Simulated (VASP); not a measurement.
A run of VASP 6.6.1 is set up as follows.

Contents of INCAR:

```
  PREC = Accurate
  ENCUT = 400
  EDIFF = 1E-6
  ISMEAR = 0
  SIGMA = 0.02
  LREAL = F
  LASPH = T
  NELM = 120
  ALGO = Normal
  ISIF = 2
  LWAVE = F
  LCHARG = T
  LDIPOL = T
  IDIPOL = 3
  DIPOL = 0.5 0.5 0.500
  GGA = PE
  LELF = T
  LVHAR = T
  LVACPOTAV = T
  NBANDS = 20
  GGA_COMPAT = F
  NELMDL = -8
```

Contents of KPOINTS:

```
Automatic mesh
0
Gamma
  12 12 1
```

The input POSCAR:

```
MoS2
1.0
    3.1600000020      0.0000000000      0.0000000000
    1.5800000010      2.7366402780      0.0000000000
    0.0000000000      0.0000000000     26.2839217090
S Mo
2 1
Direct
    0.6666666667      0.6666666667      0.4402303642
    0.6666666667      0.6666666667      0.5597696358
    0.3333333333      0.3333333333      0.4999992396
```

Potentials or basis: VASP PAW PBE potentials, release 64 (S, Mo_sv).

The run is started by

```bash
$ cat potpaw_PBE.64/S/POTCAR potpaw_PBE.64/Mo_sv/POTCAR > POTCAR
$ mpirun -np 1 vasp_std > vasp.out
```

What does it give for the band gap on the k mesh?

1.77 eV.

Estimate the largest force.

0.009 eV/Å.

Forces in eV/Å, atoms in the order of the input:
```
S    0.000  0.000  0.009
S    0.000  0.000 -0.009
Mo   0.000  0.000  0.000
```

Time and hardware: the PBE single point behind this (3 atoms in its input) needed 98 s of wall time on one MPI rank of Intel Xeon 8481C. The host was shared with other jobs, which can slow a run.
